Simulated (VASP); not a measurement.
# PbSe (R-3m) in VASP: notebook, part 2 of 2

VASP 6.6.1. Earlier steps stand in the parts before.

### 4 Single point, r2SCAN (epitaxial 111 strain +3.0%)

Input file POSCAR:

```
PbSe
1.0
   -0.1269118881      3.0544513980      3.0544513980
    3.0544513980     -0.1269118881      3.0544513980
    3.0544513980      3.0544513980     -0.1269118881
Pb Se
1 1
Direct
    0.0000000000      0.0000000000      0.0000000000
    0.5000000000      0.5000000000      0.5000000000
```

Input file INCAR.step1:

```
SYSTEM = PbSe
PREC = Accurate
ENCUT = 520
ISMEAR = -1
SIGMA = 0.02
LREAL = .False.
LASPH = .True.
NELM = 60
NBANDS = 17
GGA = PE
ALGO = Normal
EDIFF = 1E-4
LWAVE = .True.
LCHARG = .False.
```

Input file INCAR.step2:

```
SYSTEM = PbSe
PREC = Accurate
ENCUT = 520
EDIFF = 1E-6
ISMEAR = -1
SIGMA = 0.02
LREAL = .False.
LASPH = .True.
NELM = 60
ALGO = Normal
ISIF = 2
LWAVE = .False.
LCHARG = .False.
METAGGA = R2SCAN
LMIXTAU = .True.
NBANDS = 17
ISTART = 1
```

Input file KPOINTS:

```
regular mesh
0
Gamma
  8 8 8
  0 0 0
```

Potentials or basis: VASP PAW PBE potentials, release 64 (Pb_d, Se).

Launch:

```
$ cat potpaw_PBE.64/Pb_d/POTCAR potpaw_PBE.64/Se/POTCAR > POTCAR
$ cp INCAR.step1 INCAR
$ mpirun -np 1 vasp_std > vasp.out
$ cp INCAR.step2 INCAR
$ mpirun -np 1 vasp_std > vasp.out
```

OUTCAR:

```text
SYSTEM = PbSe
   PREC = Accurate
   ENCUT = 520
   EDIFF = 1E-6
   ISMEAR = -1
   LREAL = .False.
   LASPH = .True.
   NELM = 60
   ISIF = 2
   METAGGA = R2SCAN
   ISTART = 1

 ion  position               nearest neighbor table
   1  0.000  0.000  0.000-   2 3.12   2 3.12   2 3.12   2 3.12   2 3.12   2 3.12
   2  0.500  0.500  0.500-   1 3.12   1 3.12   1 3.12   1 3.12   1 3.12   1 3.12

  LATTYP: Found a trigonal (rhomboedric) cell.
 ALAT       =     4.3215105360
 COS(alpha) =     0.4580547959

  Lattice vectors:

 A1 = (  -0.1269118881,   3.0544513980,   3.0544513980)
 A2 = (   3.0544513980,  -0.1269118881,   3.0544513980)
 A3 = (   3.0544513980,   3.0544513980,  -0.1269118881)

Analysis of symmetry for initial positions (statically):
=====================================================================
 Subroutine PRICEL returns:
 Original cell was already a primitive cell.

 Routine SETGRP: Setting up the symmetry group for a
 trigonal (rhombohedral) supercell.

 Subroutine GETGRP returns: Found 12 space group operations
 (whereof 12 operations were pure point group operations)
 out of a pool of 12 trial point group operations.

The static configuration has the point symmetry D_3d.

Analysis of symmetry for dynamics (positions and initial velocities):
=====================================================================
 Subroutine PRICEL returns:
 Original cell was already a primitive cell.

 Routine SETGRP: Setting up the symmetry group for a
 trigonal (rhombohedral) supercell.

 Subroutine GETGRP returns: Found 12 space group operations
 (whereof 12 operations were pure point group operations)
 out of a pool of 12 trial point group operations.

The dynamic configuration has the point symmetry D_3d.

 Subroutine INISYM returns: Found 12 space group operations
 (whereof 12 operations are pure point group operations),
[... 111 lines left out ...]
   ISMEAR =    -1;   SIGMA  =   0.02  broadening in eV -4-tet -1-fermi 0-gaus
   EFERMI_NEDOS =   21; number of points for ismear=-14 and -15
   IALGO  =     38    algorithm
   IMIX   =      4    mixing-type and parameters
     AMIX     =   0.40;   BMIX     =  1.00
     AMIX_MAG =   1.60;   BMIX_MAG =  1.00
  volume/ion in A,a.u.               =      30.27       204.29
  Fermi-wavevector in a.u.,A,eV,Ry     =   1.131690  2.138584 17.425278  1.280722
  Thomas-Fermi vector in A             =   2.268389
   LORBIT       =      0    0 simple, 1 ext, 2 COOP (PROOUT), +10 PAW based schemes
   METAGGA = R2SCAN    functional components
   LHFCALC =     F    Hartree Fock is set to
   AEXX    =    0.0000 exact exchange contribution
   IVDW    =     0    specifies the selected vdW correction
   LEPSILON=     F    determine dielectric tensor
   LRPA    =     F    only Hartree local field effects (RPA)
 non-spin polarized calculation
  energy-cutoff  :      520.00
  volume of cell :       60.54
 maximum number of plane-waves:      1654
   NGX = 17   NGY = 17   NGZ = 17

 number of electron      20.0000003 magnetization

 Free energy of the ion-electron system (eV)
  ---------------------------------------------------
  ext. energy  EPLUGINS =         0.00000000
  ---------------------------------------------------
  free energy    TOTEN  =       -71.91658194 eV

  energy without entropy =      -71.91658174  energy(sigma->0) =      -71.91658184

 E-fermi :   4.4904     XC(G=0):  -9.8028

 val. band max:        4.2879042300   @ k =   0.5000   0.0000  -0.0000
 cond. band min:       4.6709188648   @ k =   0.5000   0.5000   0.5000
 fundamental gap:      0.3830146348
 Fermi energy:         4.4903990536

 k-point     1 :       0.0000    0.0000    0.0000
  band No.  band energies     occupation
      1     -13.1505      2.00000
      2     -13.1505      2.00000
      3     -13.1486      2.00000
      4     -13.1280      2.00000
      5     -13.1280      2.00000
      6      -9.4217      2.00000
[... 457 lines left out ...]
      4     -13.1254      2.00000
      5     -13.1228      2.00000
      6      -8.7940      2.00000
[... 9 lines left out ...]
     16      14.4448      0.00000
     17      15.1308      0.00000

 [... further k-points ...]

------------------------ aborting loop because EDIFF is reached ----------------------------------------

  FORCE on cell =-STRESS in cart. coord.  units (eV):
  Direction    XX          YY          ZZ          XY          YZ          ZX
  --------------------------------------------------------------------------------------
  -------------------------------------------------------------------------------------
  Total       -0.5158755     -0.5158755     -0.5158755      0.2614436      0.2614436      0.2614436
  in kB      -13.6515900    -13.6515900    -13.6515900      6.9185702      6.9185702      6.9185702
  external PRESSURE =     -13.6515900 kB  Pullay stress =       0.0000000 kB

 VOLUME and BASIS-vectors are now :
 -----------------------------------------------------------------------------
  energy-cutoff  :      520.00
  volume of cell :       60.54
      direct lattice vectors                 reciprocal lattice vectors
    -0.126911888  3.054451398  3.054451398    -0.153830960  0.160499693  0.160499693
     3.054451398 -0.126911888  3.054451398     0.160499693 -0.153830960  0.160499693
     3.054451398  3.054451398 -0.126911888     0.160499693  0.160499693 -0.153830960

 POSITION                                       TOTAL-FORCE (eV/Angst)
 -----------------------------------------------------------------------------------
      0.00000      0.00000      0.00000         0.000000      0.000000     -0.000000
      2.99100      2.99100      2.99100        -0.000000     -0.000000      0.000000
 -----------------------------------------------------------------------------------
    total drift:                                0.000000     -0.000000     -0.000000

  FREE ENERGIE OF THE ION-ELECTRON SYSTEM (eV)
  ---------------------------------------------------
  free  energy   TOTEN  =       -71.9165819369 eV

  energy  without entropy=      -71.9165817382  energy(sigma->0) =      -71.91658184
```

OUTCAR.step1:

```text
SYSTEM = PbSe
   PREC = Accurate
   ENCUT = 520
   ISMEAR = -1
   LREAL = .False.
   LASPH = .True.
[... 701 lines left out ...]
      0.00000      0.00000      0.00000        -0.000000     -0.000000     -0.000000
      2.99100      2.99100      2.99100         0.000000      0.000000      0.000000
 -----------------------------------------------------------------------------------
    total drift:                                0.000000     -0.000000     -0.000000

  FREE ENERGIE OF THE ION-ELECTRON SYSTEM (eV)
  ---------------------------------------------------
  free  energy   TOTEN  =        -8.1827042380 eV

  energy  without entropy=       -8.1826518616  energy(sigma->0) =       -8.18267805
```

OSZICAR.step1:

```text
N       E                     dE             d eps       ncg     rms          rms(c)
DAV:   1     0.157702987698E+03    0.15770E+03   -0.95294E+03  2220   0.118E+03
DAV:   2     0.352068208300E+01   -0.15418E+03   -0.14929E+03  2343   0.305E+02
DAV:   3    -0.822651801585E+01   -0.11747E+02   -0.11635E+02  2830   0.897E+01
DAV:   4    -0.850654715441E+01   -0.28003E+00   -0.27976E+00  2663   0.156E+01
DAV:   5    -0.851619403900E+01   -0.96469E-02   -0.96462E-02  3182   0.283E+00    0.271E+00
DAV:   6    -0.818371704734E+01    0.33248E+00   -0.85278E-01  3265   0.591E+00    0.146E+00
DAV:   7    -0.817955321043E+01    0.41638E-02   -0.13037E-01  2647   0.167E+00    0.836E-01
DAV:   8    -0.818325334214E+01   -0.37001E-02   -0.15362E-02  2628   0.128E+00    0.194E-01
DAV:   9    -0.818261051238E+01    0.64283E-03   -0.34797E-03  3389   0.518E-01    0.623E-02
DAV:  10    -0.818270423800E+01   -0.93726E-04   -0.26378E-04  2488   0.927E-02
   1 F= -.81827042E+01 E0= -.81826780E+01  d E =-.523764E-04
```

Wall time 1.7 min (1 thread of Intel Xeon Platinum 8488C (Sapphire Rapids), shared host); peak memory 0.23 GiB.

What came out:

```
Free energy            : -71.9166 eV
Pressure               : -1.4 GPa
Band gap on the k mesh : 0.38 eV (least direct gap 0.72 eV)
```

Levels at points of the mesh, in eV from the valence-band top:
```tsv
k point	band 7	band 8	band 9	band 10	band 11	band 12	band 13	band 14
(0.00, 0.00, 0.00)	-6.51	-1.94	-1.94	-1.50	4.78	4.94	4.94	6.79
(0.50, 0.00, 0.00)	-8.86	-1.44	-1.29	0.00	0.72	2.00	2.26	8.91
(0.50, 0.50, 0.00)	-7.50	-4.72	-3.26	-2.87	4.24	5.52	5.76	6.30
(0.50, 0.50, 0.50)	-8.61	-1.57	-1.57	-0.34	0.38	1.70	1.70	9.10
```

Caveat: the cell differs from its parent crystal (epitaxial 111 strain +3.0%); the PAW data sets were made with another functional, which shifts forces and pressure a little; spin-orbit coupling is left out, which moves the levels of the heavy elements. A k mesh can miss the band edges.

### 5 Single point, r2SCAN (epitaxial 111 strain +4.0%)

Input file POSCAR:

```
PbSe
1.0
   -0.1696883774      3.0425619309      3.0425619309
    3.0425619309     -0.1696883774      3.0425619309
    3.0425619309      3.0425619309     -0.1696883774
Pb Se
1 1
Direct
    0.0000000000      0.0000000000      0.0000000000
    0.5000000000      0.5000000000      0.5000000000
```

Input file INCAR.step1:

```
PREC     = Accurate       # precision mode
ENCUT    = 520            # plane-wave cutoff, eV
ISMEAR   = -1             # smearing method
SIGMA    = 0.02           # smearing width, eV
LREAL    = False          # projectors in reciprocal space
LASPH    = True           # aspherical terms in the spheres
NELM     = 80             # most SCF steps
NBANDS   = 17             # bands
GGA      = PE             # functional
ALGO     = Normal         # electronic algorithm
EDIFF    = 1E-4           # SCF threshold, eV
LWAVE    = True           # write WAVECAR
LCHARG   = False          # write CHGCAR
```

Input file INCAR.step2:

```
PREC     = Accurate       # precision mode
ENCUT    = 520            # plane-wave cutoff, eV
EDIFF    = 1E-6           # SCF threshold, eV
ISMEAR   = -1             # smearing method
SIGMA    = 0.02           # smearing width, eV
LREAL    = False          # projectors in reciprocal space
LASPH    = True           # aspherical terms in the spheres
NELM     = 80             # most SCF steps
ALGO     = Normal         # electronic algorithm
ISIF     = 2              # what is computed and relaxed
LWAVE    = False          # write WAVECAR
LCHARG   = False          # write CHGCAR
METAGGA  = R2SCAN         # meta-GGA
LMIXTAU  = True         
NBANDS   = 17             # bands
ISTART   = 1
```

Input file KPOINTS:

```
regular mesh
0
Gamma
  8 8 8
```

Launch:

```
$ cat potpaw_PBE.64/Pb_d/POTCAR potpaw_PBE.64/Se/POTCAR > POTCAR
$ cp INCAR.step1 INCAR
$ mpirun -np 1 vasp_std > vasp.out
$ cp INCAR.step2 INCAR
$ mpirun -np 1 vasp_std > vasp.out
```

Run time: 1.7 min. Hardware: 1 thread of Intel Xeon Platinum 8488C (Sapphire Rapids), shared host; peak memory 0.23 GiB.

Results (log left out):

* Free energy: -71.8993 eV
* Pressure: -1.8 GPa
* Band gap on the k mesh: 0.30 eV (least direct gap 0.71 eV)

Stress tensor (GPa, compression positive):
```
-1.78  0.90  0.90
 0.90 -1.78  0.90
 0.90  0.90 -1.78
```

Levels at points of the mesh, in eV from the valence-band top:
```tsv
k point	band 6	band 7	band 8	band 9	band 10	band 11	band 12	band 13	band 14	band 15
(0.00, 0.00, 0.00)	-13.65	-6.57	-1.96	-1.96	-1.39	4.71	4.93	4.93	6.71	6.71
(0.50, 0.00, 0.00)	-12.72	-8.85	-1.43	-1.23	0.00	0.71	2.01	2.37	8.87	9.75
(0.50, 0.50, 0.00)	-12.39	-7.52	-4.66	-3.28	-2.76	4.27	5.36	5.70	6.28	11.45
(0.50, 0.50, 0.50)	-12.61	-8.52	-1.60	-1.60	-0.44	0.30	1.60	1.60	9.12	10.87
```

Caveat: the cell differs from its parent crystal (epitaxial 111 strain +4.0%); the PAW data sets were made with another functional, which shifts forces and pressure a little; spin-orbit coupling is left out, which moves the levels of the heavy elements. A k mesh can miss the band edges.

### 6 Overview

```csv
level,cell,gap on the mesh (eV),pressure (GPa)
PBE,"a = 4.435 Å, angles 56.4°, 2 atoms",none,3.0
r2SCAN,"a = 4.435 Å, angles 56.4°, 2 atoms",none,2.1
r2SCAN,"a = 4.322 Å, angles 62.7°, 2 atoms",0.38,-1.4
r2SCAN,"a = 4.306 Å, angles 63.7°, 2 atoms",0.30,-1.8
```

Alike in all rows: task single point; potentials or basis VASP PAW PBE potentials, release 64 (Pb_d, Se); no spin polarisation; k mesh 8 × 8 × 8; cutoff (eV) 520; smearing fermi-dirac 0.02 eV.

Caveats: spin-orbit coupling is left out, which moves the levels of the heavy elements; the PAW data sets were made with another functional, which shifts forces and pressure a little (at least some runs); semilocal functionals underestimate gaps, and a narrow one can read as zero (at least some runs); the cell stands under pressure (at least some runs).

Absolute energies hang on the potentials; compare differences alone.

The gap in the log of VASP goes by the Fermi energy; the results here count the filled bands.